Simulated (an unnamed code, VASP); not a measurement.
## Cs2Br3: VASP beside the unnamed code

The input INCAR:

```
PREC = Accurate ; ENCUT = 600
EDIFF = 1E-6 ; ISMEAR = 0
SIGMA = 0.1 ; LREAL = False
LASPH = True ; NELM = 60
ALGO = Normal ; ISIF = 3
LWAVE = False ; LCHARG = False
GGA = PE ; IBRION = 2
NSW = 90 ; EDIFFG = -0.04
```

Contents of KPOINTS:

```
Automatic mesh
0
Gamma
  3 3 3
```

File POSCAR:

```
Cs2Br3
1.0
    3.8727971156      2.2359604572      7.0490723307
   -3.8727971156      2.2359604572      7.0490723307
    0.0000000000     -4.4719209145      7.0490723307
Cs Br
4 6
Direct
    0.8521800000      0.8521800000      0.8521800000
    0.6478200000      0.6478200000      0.6478200000
    0.1478200000      0.1478200000      0.1478200000
    0.3521800000      0.3521800000      0.3521800000
    0.0562500000      0.4437500000      0.7500000000
    0.7500000000      0.0562500000      0.4437500000
    0.4437500000      0.7500000000      0.0562500000
    0.9437500000      0.5562500000      0.2500000000
    0.2500000000      0.9437500000      0.5562500000
    0.5562500000      0.2500000000      0.9437500000
```

Input for the unnamed code:

```yaml
crystal:
  lattice:
    - [3.8727971156, 2.2359604572, 7.0490723307]
    - [-3.8727971156, 2.2359604572, 7.0490723307]
    - [0.0, -4.4719209145, 7.0490723307]
  atoms:
    - { symbol: Cs, position: [0.85218, 0.85218, 0.85218] }
    - { symbol: Cs, position: [0.64782, 0.64782, 0.64782] }
    - { symbol: Cs, position: [0.14782, 0.14782, 0.14782] }
    - { symbol: Cs, position: [0.35218, 0.35218, 0.35218] }
    - { symbol: Br, position: [0.05625, 0.44375, 0.75] }
    - { symbol: Br, position: [0.75, 0.05625, 0.44375] }
    - { symbol: Br, position: [0.44375, 0.75, 0.05625] }
    - { symbol: Br, position: [0.94375, 0.55625, 0.25] }
    - { symbol: Br, position: [0.25, 0.94375, 0.55625] }
    - { symbol: Br, position: [0.55625, 0.25, 0.94375] }
basis:
  ecutwfc: 420
kpoints:
  mp_grid: { grid: [3, 3, 3] }
hamiltonian:
  xc: pbe
scf:
  occupations: { method: gaussian, width: 0.1 }
  lower_state_search: "off"
output:
  forces: true
  stress: true
  eigenvalues: true
relax:
  adjacent_minimum: "off"
  f_tol: 0.04
  max_steps: 70
  cell: { stress_tol: 0.4 }
```

Alike in both runs: task relaxation of cell and atoms; functional PBE; k mesh 3 × 3 × 3; occupations gaussian, width 0.1 eV; no spin polarisation.

|  | VASP | unnamed code |
| --- | --- | --- |
| version | VASP 6.6.1 | unnamed code |
| potentials or method | VASP PAW PBE potentials, release 64 (Cs_sv, Br), cutoff 600 eV | scalar-relativistic, plane waves, PAW |
| valence electrons in the cell | 78 | 78 |

```csv
,VASP,unnamed code,unnamed code less VASP
"gap on the k mesh at the Fermi level, each at its own relaxed structure (eV)",none,none,-
relaxed volume (Å³/atom),58.90,55.94,-2.961
relaxed cell length with the largest relative difference (Å),10.017,9.553,-0.4640
```

A gap of «none» marks a metal or a gap that the smearing closes. One of these differences is far larger than is usual between the two programs; its cause wasn't traced.

Neither program's run includes spin-orbit coupling. Noted on VASP's run: the volume moved by over 15 %.

Run times:

- unnamed code: 60 s of wall time on 1 thread of an Intel Xeon Platinum 8375C (Ice Lake), started by `dft run input.yaml --threads 1 --pin off --max-ram 2560MiB --backend cpu --events-out ev --progress --plain --runs-dir out`.

Each run was timed once on a shared host, so it is rough. The unnamed code's time covers its whole relaxation, of 6 steps. The unnamed code was a development build.
